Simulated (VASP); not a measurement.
Wanted: the native input for a VASP 6.6.1 run.

```yaml
Task: relaxation of cell and atoms
Functional: PBE
Potentials_or_basis: VASP PAW PBE potentials, release 64 (Co, Sb, H)
Cutoff: 600 eV
k_mesh: 8 × 8 × 6
Occupations: gaussian, width 0.1 eV
Spin: no spin polarisation
Dipole_correction: no
Further_INCAR_settings: ALGO = Normal; EDIFF = 1e-06; IBRION = 2; EDIFFG = -0.01; NSW = 60; ISIF = 3
```

The structure of CoSbH4 lies in POSCAR:

```
CoSbH4
1.0
    2.6303762957     -2.6830382606      0.0000000000
    2.6303762957      2.6830382606      0.0000000000
    0.0000000000      0.0000000000      6.0337893808
Co Sb H
1 1 4
Direct
    0.5000000000      0.5000000000      0.5000000000
    0.0000000000      0.0000000000      0.5000000000
    0.5831081499      0.5831081499      0.7559306821
    0.4168918501      0.4168918501      0.7559306821
    0.4168918501      0.4168918501      0.2440693179
    0.5831081499      0.5831081499      0.2440693179
```

These files were run (other wordings do the same):

INCAR

```
SYSTEM = CoSbH4
PREC = Accurate
ENCUT = 600
EDIFF = 1E-6
ISMEAR = 0
SIGMA = 0.1
LREAL = .FALSE.
LASPH = .TRUE.
NELM = 60
ALGO = Normal
ISIF = 3
LWAVE = .FALSE.
LCHARG = .FALSE.
GGA = PE
IBRION = 2
NSW = 60
EDIFFG = -0.01
```

KPOINTS

```
Automatic mesh
0
G
  8 8 6
  0 0 0
```

Potentials or basis: VASP PAW PBE potentials, release 64 (Co, Sb, H).

The run is started by

```sh
$ cat potpaw_PBE.64/Co/POTCAR potpaw_PBE.64/Sb/POTCAR potpaw_PBE.64/H/POTCAR > POTCAR
$ mpirun -np 1 vasp_std > vasp.out
```

It gave:

- Relaxed volume: 12.16 Å³/atom
- Relaxed cell: a = 3.748 Å, b = 3.748 Å, c = 5.196 Å, α = 90.00°, β = 90.00°, γ = 91.34°
- Space group after relaxing (to 0.1 Å): Cmmm (No. 65)
- Energy gained by relaxing: 9.3 meV/atom
- Ionic steps: 36
- Pressure after relaxing: 0.0 GPa
- Largest force after relaxing: 0.007 eV/Å
- Band gap on the k mesh: zero (bands 9 and 10 overlap by 0.96 eV)

Caveat: spin-orbit coupling is left out, which moves the levels of the heavy elements; the run has no spin polarisation.

Run time: 19 min on 1 thread of Intel(R) Xeon(R) Platinum 8559C (Emerald Rapids), with other jobs on the host, peak memory 0.31 GiB.
